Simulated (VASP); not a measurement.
# NaTa3O2 (P-3m1) in VASP: a series of runs, part 2 of 2

VASP 6.6.1. The steps go on from the part before.

## Step 4: Single point, PBE

This run uses another cell than the first one, of 14.02 Å³/atom.

File INCAR:

```
  PREC = Accurate
  ENCUT = 600
  EDIFF = 1E-6
  ISMEAR = 0
  SIGMA = 0.1
  LREAL = False
  LASPH = True
  NELM = 120
  ALGO = Normal
  ISIF = 2
  LWAVE = False
  LCHARG = False
  GGA = PE
  NBANDS = 35
  GGA_COMPAT = False
```

File KPOINTS:

```
regular mesh
0
Gamma
  6 6 2
```

File POSCAR:

```
NaTa3O2
1.0
    3.0403722277      0.0000000000      0.0000000000
   -1.5201861138      2.6330395861      0.0000000000
    0.0000000000      0.0000000000     10.5079586965
Na Ta O
1 3 2
Direct
    0.0000000000      0.0000000000      0.5000000000
    0.3333333333      0.6666666667      0.2248438668
    0.6666666667      0.3333333333      0.7751561332
    0.0000000000      0.0000000000      0.0000000000
    0.6666666667      0.3333333333      0.3467712527
    0.3333333333      0.6666666667      0.6532287473
```

Potentials or basis: VASP PAW PBE potentials, release 64 (Na_pv, Ta_pv, O).

Run with:

```console
$ cat potpaw_PBE.64/Na_pv/POTCAR potpaw_PBE.64/Ta_pv/POTCAR potpaw_PBE.64/O/POTCAR > POTCAR
$ mpirun -np 1 vasp_std > vasp.out
```

OUTCAR:

```text
PREC = Accurate
   ENCUT = 600
   EDIFF = 1E-6
   ISMEAR = 0
   LREAL = False
   LASPH = True
   NELM = 120
   ISIF = 2
   GGA = PE

 ion  position               nearest neighbor table
   1  0.000  0.000  0.500-
   2  0.333  0.667  0.225-   5 2.17   5 2.17   5 2.17   4 2.94   4 2.94   4 2.94
   3  0.667  0.333  0.775-   6 2.17   6 2.17   6 2.17   4 2.94   4 2.94   4 2.94
   4  0.000  0.000  0.000-   2 2.94   3 2.94   2 2.94   3 2.94   3 2.94   2 2.94
   5  0.667  0.333  0.347-   2 2.17   2 2.17   2 2.17
   6  0.333  0.667  0.653-   3 2.17   3 2.17   3 2.17

  LATTYP: Found a hexagonal cell.
 ALAT       =     3.0403722277
 C/A-ratio  =     3.4561421792

  Lattice vectors:

 A1 = (   3.0403722277,   0.0000000000,   0.0000000000)
 A2 = (  -1.5201861138,   2.6330395861,   0.0000000000)
 A3 = (   0.0000000000,   0.0000000000,  10.5079586965)

Analysis of symmetry for initial positions (statically):
=====================================================================
 Subroutine PRICEL returns:
 Original cell was already a primitive cell.

 Routine SETGRP: Setting up the symmetry group for a
 hexagonal supercell.

 Subroutine GETGRP returns: Found 12 space group operations
 (whereof 12 operations were pure point group operations)
 out of a pool of 24 trial point group operations.

The static configuration has the point symmetry D_3d.

Analysis of symmetry for dynamics (positions and initial velocities):
=====================================================================
 Subroutine PRICEL returns:
 Original cell was already a primitive cell.

 Routine SETGRP: Setting up the symmetry group for a
 hexagonal supercell.

 Subroutine GETGRP returns: Found 12 space group operations
 (whereof 12 operations were pure point group operations)
 out of a pool of 24 trial point group operations.

The dynamic configuration has the point symmetry D_3d.

 Subroutine INISYM returns: Found 12 space group operations
 (whereof 12 operations are pure point group operations),
 and found     1 'primitive' translations

----------------------------------------------------------------------------------------

                                     Primitive cell

  volume of cell :      84.1206

  direct lattice vectors                    reciprocal lattice vectors
     3.040372228  0.000000000  0.000000000     0.328907096  0.189894600  0.000000000
    -1.520186114  2.633039586  0.000000000     0.000000000  0.379789201  0.000000000
     0.000000000  0.000000000 10.507958696     0.000000000  0.000000000  0.095165962

  length of vectors
     3.040372228  3.040372228 10.507958696     0.379789201  0.379789201  0.095165962

  position of ions in fractional coordinates (direct lattice)
     0.000000000  0.000000000  0.500000000
     0.333333333  0.666666667  0.224843867
     0.666666667  0.333333333  0.775156133
     0.000000000  0.000000000  0.000000000
     0.666666667  0.333333333  0.346771253
     0.333333333  0.666666667  0.653228747

  ion indices of the primitive-cell ions
   primitive index   ion index
                 1           1
[... 34 lines left out ...]
  0.000000  0.000000  0.000000      1.000000
  0.166667  0.000000  0.000000      6.000000
  0.333333 -0.000000  0.000000      6.000000
  0.500000  0.000000  0.000000      3.000000
  0.166667  0.166667  0.000000      6.000000
  0.333333  0.166667  0.000000     12.000000
  0.333333  0.333333  0.000000      2.000000
  0.000000  0.000000  0.500000      1.000000
  0.166667  0.000000  0.500000      6.000000
  0.333333 -0.000000  0.500000      6.000000
  0.500000  0.000000  0.500000      3.000000
  0.166667  0.166667  0.500000      6.000000
  0.333333  0.166667  0.500000     12.000000
  0.333333  0.333333  0.500000      2.000000
   k-points           NKPTS =     14   k-points in BZ     NKDIM =     14   number of bands    NBANDS=     35
   number of dos      NEDOS =    301   number of ions     NIONS =      6
   total plane-waves  NPLWV =  48384
   dimension x,y,z NGX =    24 NGY =   24 NGZ =   84
   dimension x,y,z NGXF=    48 NGYF=   48 NGZF=  168
   ions per type =               1   3   2
   NGX,Y,Z   is equivalent  to a cutoff of  13.12, 13.12, 13.29 a.u.
   NGXF,Y,Z  is equivalent  to a cutoff of  26.25, 26.25, 26.58 a.u.
 SYSTEM =  unknown system
   PREC   = accura    normal or accurate (medium, high low for compatibility)
   ISTART =      0    job   : 0-new  1-cont  2-samecut
   ICHARG =      2    charge: 1-file 2-atom 10-const
   ISPIN  =      1    spin polarized calculation?
   LNONCOLLINEAR =      F non collinear calculations
   LSORBIT =      F    spin-orbit coupling
   LASPH  =      T    aspherical Exc in radial PAW
   ENCUT  =  600.0 eV  44.10 Ry    6.64 a.u.   6.07  6.07 20.99*2*pi/ulx,y,z
   NELM   =    120;   NELMIN=  2; NELMDL= -5     # of ELM steps
   EDIFF  = 0.1E-05   stopping-criterion for ELM
   LREAL  =      F    real-space projection
   EDIFFG = 0.1E-04   stopping-criterion for IOM
   NSW    =      0    number of steps for IOM
   IBRION =     -1    ionic relax: 0-MD 1-quasi-New 2-CG
   NFREE  =      0    steps in history (QN), initial steepest desc. (CG)
   ISIF   =      2    stress and relaxation
   ISYM   =      2    0-nonsym 1-usesym 2-fastsym
   POTIM  = 0.5000    time-step for ionic-motion
   TEBEG  =    0.0;   TEEND  =   0.0 temperature during run
   PSTRESS=    0.0 pullay stress
   NELECT =      52.0000    total number of electrons
   NUPDOWN=      -1.0000    fix difference up-down
   EMIN   =  10.00;   EMAX   =-10.00  energy-range for DOS
   EFERMI =   0.00;   METHOD = LEGACY
   ISMEAR =     0;   SIGMA  =   0.10  broadening in eV -4-tet -1-fermi 0-gaus
   EFERMI_NEDOS =   21; number of points for ismear=-14 and -15
   IALGO  =     38    algorithm
   IMIX   =      4    mixing-type and parameters
     AMIX     =   0.40;   BMIX     =  1.00
     AMIX_MAG =   1.60;   BMIX_MAG =  1.00
  volume/ion in A,a.u.               =      14.02        94.61
  Fermi-wavevector in a.u.,A,eV,Ry     =   1.394575  2.635364 26.461135  1.944839
  Thomas-Fermi vector in A             =   2.518111
   LORBIT       =      0    0 simple, 1 ext, 2 COOP (PROOUT), +10 PAW based schemes
   GGA     = PE    functional components
   LHFCALC =     F    Hartree Fock is set to
   AEXX    =    0.0000 exact exchange contribution
   IVDW    =     0    specifies the selected vdW correction
   LEPSILON=     F    determine dielectric tensor
   LRPA    =     F    only Hartree local field effects (RPA)
 non-spin polarized calculation
 Gauss-broadening in eV      SIGMA  =   0.10
  energy-cutoff  :      600.00
  volume of cell :       84.12
 maximum number of plane-waves:      2850
   NGX = 13   NGY = 13   NGZ = 41

 number of electron      51.9999997 magnetization

 Free energy of the ion-electron system (eV)
  ---------------------------------------------------
  ext. energy  EPLUGINS =         0.00000000
  ---------------------------------------------------
  free energy    TOTEN  =       -55.12901744 eV

  energy without entropy =      -55.11220284  energy(sigma->0) =      -55.12061014

 E-fermi :   5.8868     XC(G=0): -11.7718

 val. band max:        5.8648942070   @ k =   0.5000   0.0000   0.5000
 cond. band min:       6.0046749653   @ k =   0.3333  -0.0000   0.5000
 fundamental gap:      0.1397807583
 Fermi energy:         5.8868443811

 k-point     1 :       0.0000    0.0000    0.0000
  band No.  band energies     occupation
      1     -29.4297      2.00000
      2     -29.2741      2.00000
      3     -28.8616      2.00000
      4     -28.8616      2.00000
      5     -28.8570      2.00000
      6     -28.8570      2.00000
[... 521 lines left out ...]
     34      10.6174      0.00000
     35      10.6174      0.00000

------------------------ aborting loop because EDIFF is reached ----------------------------------------

  FORCE on cell =-STRESS in cart. coord.  units (eV):
  Direction    XX          YY          ZZ          XY          YZ          ZX
  --------------------------------------------------------------------------------------
  -------------------------------------------------------------------------------------
  Total        0.0078978      0.0078978     -0.2612345      0.0000000      0.0000000      0.0000000
  in kB        0.1504239      0.1504239     -4.9755207      0.0000000      0.0000000      0.0000000
  external PRESSURE =      -1.5582243 kB  Pullay stress =       0.0000000 kB

 VOLUME and BASIS-vectors are now :
 -----------------------------------------------------------------------------
  energy-cutoff  :      600.00
  volume of cell :       84.12
      direct lattice vectors                 reciprocal lattice vectors
     3.040372228  0.000000000  0.000000000     0.328907096  0.189894600  0.000000000
    -1.520186114  2.633039586  0.000000000     0.000000000  0.379789201  0.000000000
     0.000000000  0.000000000 10.507958696     0.000000000  0.000000000  0.095165962

 POSITION                                       TOTAL-FORCE (eV/Angst)
 -----------------------------------------------------------------------------------
      0.00000      0.00000      5.25398        -0.000000      0.000000      0.000000
     -0.00000      1.75536      2.36265        -0.000000      0.000000     -0.143890
      1.52019      0.87768      8.14531         0.000000     -0.000000      0.143890
      0.00000      0.00000      0.00000        -0.000000      0.000000      0.000000
      1.52019      0.87768      3.64386        -0.000000      0.000000      0.082231
     -0.00000      1.75536      6.86410         0.000000     -0.000000     -0.082231
 -----------------------------------------------------------------------------------
    total drift:                                0.000000      0.000000      0.000000

  FREE ENERGIE OF THE ION-ELECTRON SYSTEM (eV)
  ---------------------------------------------------
  free  energy   TOTEN  =       -55.1290174354 eV

  energy  without entropy=      -55.1122028354  energy(sigma->0) =      -55.12061014
```

It took 83 s on 1 thread of Intel Xeon 8259CL, shared host; peak memory 0.23 GiB.

Results:

```
Free energy            : -55.1290 eV
Pressure               : -0.2 GPa
Largest force          : 0.144 eV/Å
Band gap on the k mesh : zero (filled and empty bands overlap)
```

Forces in eV/Å, atoms in the order of the input:
```
Na   0.000  0.000  0.000
Ta   0.000  0.000 -0.144
Ta   0.000  0.000  0.144
Ta   0.000  0.000  0.000
O    0.000  0.000  0.082
O    0.000  0.000 -0.082
```

Levels at points of the mesh, in eV from the Fermi level:
```csv
k point,band 24,band 25,band 26,band 27,band 28,band 29
"(0.00, 0.00, 0.00)",-0.15,-0.03,-0.03,0.53,0.86,0.86
"(0.50, 0.00, 0.00)",-1.78,-1.05,-0.35,-0.03,0.65,2.99
"(0.00, 0.00, 0.50)",-0.26,-0.02,-0.02,0.66,0.84,0.84
"(0.50, 0.00, 0.50)",-1.96,-1.07,-0.27,-0.02,0.65,2.99
```

Caveat: the k points lie up to 0.40 Å⁻¹ apart; spin-orbit coupling is left out, which moves the levels of the heavy elements.

## Step 5: The runs side by side

```tsv
cell	smearing	gap on the mesh (eV)	pressure (GPa)	largest force (eV/Å)
a = 3.107, b = 3.107, c = 9.804 Å, angles 90.0, 90.0, 120.0°, 6 atoms, atomic positions A	gaussian 0.1 eV	none	2.3	0.29
a = 3.040, b = 3.040, c = 10.508 Å, angles 90.0, 90.0, 120.0°, 6 atoms, atomic positions B	gaussian 0.2 eV	none	-0.2	0.09
a = 3.040, b = 3.040, c = 10.508 Å, angles 90.0, 90.0, 120.0°, 6 atoms, atomic positions B	gaussian 0.1 eV	none	-0.2	0.14
```

Alike in all rows: task single point; level PBE; potentials or basis VASP PAW PBE potentials, release 64 (Na_pv, Ta_pv, O); no spin polarisation; k mesh 6 × 6 × 2; cutoff (eV) 600.

Caveats: all runs use coarse meshes; spin-orbit coupling is left out, which moves the levels of the heavy elements.

Absolute energies hang on the potentials; compare differences alone.

The gap in the log of VASP goes by the Fermi energy; the results here count the filled bands.